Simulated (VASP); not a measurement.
Here is a VASP 6.6.1 calculation.

INCAR

```
PREC     = Accurate       # precision mode
ENCUT    = 600            # plane-wave cutoff, eV
EDIFF    = 1E-6           # SCF threshold, eV
ISMEAR   = 0              # smearing method
SIGMA    = 0.1            # smearing width, eV
LREAL    = False          # projectors in reciprocal space
LASPH    = True           # aspherical terms in the spheres
NELM     = 120            # most SCF steps
ALGO     = Normal         # electronic algorithm
ISIF     = 2              # what is computed and relaxed
LWAVE    = False          # write WAVECAR
LCHARG   = False          # write CHGCAR
GGA      = PE             # functional
NBANDS   = 41             # bands
GGA_COMPAT= False
```

KPOINTS

```
regular mesh
0
Gamma
  24 24 6
```

POSCAR

```
AlCr2C
1.0
    2.8251010646      0.0000000000      0.0000000000
   -1.4125505323      2.4466092902      0.0000000000
    0.0000000000      0.0000000000     12.6013736800
Al Cr C
2 4 2
Direct
    0.6666666700      0.3333333300      0.2500000000
    0.3333333300      0.6666666700      0.7500000000
    0.3333333300      0.6666666700      0.4149411600
    0.6666666700      0.3333333300      0.9149411600
    0.6666666700      0.3333333300      0.5850588400
    0.3333333300      0.6666666700      0.0850588400
    0.0000000000      0.0000000000      0.5000000000
    0.0000000000      0.0000000000      0.0000000000
```

Potentials or basis: VASP PAW PBE potentials, release 64 (Al, Cr_pv, C).

The run is started by

```bash
$ cat potpaw_PBE.64/Al/POTCAR potpaw_PBE.64/Cr_pv/POTCAR potpaw_PBE.64/C/POTCAR > POTCAR
$ mpirun -np 1 vasp_std > vasp.out
```

Q: Estimate the band gap on the k mesh.

A: Zero (bands 31 and 32 overlap by 0.85 eV).

Q: Estimate the pressure.

A: 3.6 GPa.

Q: Predict the largest force.

A: 0.016 eV/Å.

Forces in eV/Å, atoms in the order of the input:
```
Al   0.000  0.000  0.000
Al   0.000  0.000  0.000
Cr   0.000  0.000 -0.016
Cr   0.000  0.000 -0.016
Cr   0.000  0.000  0.016
Cr   0.000  0.000  0.016
C    0.000  0.000  0.000
C    0.000  0.000  0.000
```

Caveat: the cell stands under pressure; the run has no spin polarisation. Spin polarisation is off, so any magnetic state and its effect on volume and gap are missing.

The PBE single point behind this (8 atoms in its input) took 15 min (wall time) on one MPI rank of Intel Xeon 8259CL. The host was shared with other jobs.
